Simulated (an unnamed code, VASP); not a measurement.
SiC: VASP beside the unnamed code

File POSCAR:

```
SiC
1.0
    3.0751950076      0.0000000000      0.0000000000
   -1.5375975038      2.6631969982      0.0000000000
    0.0000000000      0.0000000000      5.0481668526
Si C
2 2
Direct
    0.3333333333      0.6666666667      0.0046028828
    0.6666666667      0.3333333333      0.5046028828
    0.3333333333      0.6666666667      0.4002062881
    0.6666666667      0.3333333333      0.8803971172
```

INCAR.step1

```
ALGO = Normal
EDIFF = 1E-4
ENCUT = 520
GGA = PE
ISMEAR = 0
LASPH = True
LCHARG = False
LREAL = False
LWAVE = True
NBANDS = 16
NELM = 80
PREC = Accurate
SIGMA = 0.05
```

Contents of INCAR.step2:

```
ALGO = Normal
EDIFF = 1E-7
ENCUT = 520
ISIF = 2
ISMEAR = 0
ISTART = 1
LASPH = True
LCHARG = False
LMIXTAU = True
LREAL = False
LWAVE = False
METAGGA = R2SCAN
NBANDS = 16
NELM = 80
PREC = Accurate
SIGMA = 0.05
```

The input KPOINTS:

```
k-points
0
Gamma
  12 12 6
```

Input for the unnamed code:

```yaml
crystal:
  lattice:
    - [3.0751950076, 0.0, 0.0]
    - [-1.5375975038, 2.6631969982, 0.0]
    - [0.0, 0.0, 5.0481668526]
  atoms:
    - { symbol: Si, position: [0.3333333333, 0.6666666667, 0.0046028828] }
    - { symbol: Si, position: [0.6666666667, 0.3333333333, 0.5046028828] }
    - { symbol: C, position: [0.3333333333, 0.6666666667, 0.4002062881] }
    - { symbol: C, position: [0.6666666667, 0.3333333333, 0.8803971172] }
basis:
  ecutwfc: 500
kpoints:
  mp_grid: { grid: [12, 12, 6] }
hamiltonian:
  xc: r2scan
scf:
  occupations: { method: gaussian, width: 0.05 }
output:
  forces: true
  stress: true
  eigenvalues: true
```

Alike in both runs: task single point; functional r2SCAN; k mesh 12 × 12 × 6; occupations gaussian, width 0.05 eV; no spin polarisation.

```csv
,VASP,unnamed code
version,VASP 6.6.1,unnamed code
potentials or method,"VASP PAW PBE potentials, release 64 (Si, C)","scalar-relativistic, plane waves, PAW"
plane-wave cutoff (eV),520,500
valence electrons in the cell,16,16
```

The unnamed code gave:

* gap on the k mesh at the Fermi level (eV): 2.67
* least direct gap on the mesh (eV): 4.57
* pressure (GPa): 0.8
* traceless stress, the component that is largest in VASP (GPa): -2.66
* rms of the force components (eV/Å): 0.722

Q: What did VASP give for the same quantities?

A: gap on the k mesh at the Fermi level (eV): 2.68; least direct gap on the mesh (eV): 4.58; pressure (GPa): 0.6; traceless stress, the component that is largest in VASP (GPa): -2.62; rms of the force components (eV/Å): 0.722.

VASP's potentials were made for PBE, not for r2SCAN. Atom by atom the forces differ by 0.001 eV/Å (rms over components).

Time and hardware:

- unnamed code: 4.4 s of wall time on 2 threads of a virtual AMD Turin (Zen 5), started by `dft run input.yaml --threads 2 --pin off --max-ram 5120MiB --backend cpu --events-out ev --progress --plain --runs-dir out`.

Each time is that of a single run on a host shared with other jobs, which can slow it. A time includes anything else that the run computed. The unnamed code was a development build. These times show the scale of the cost.
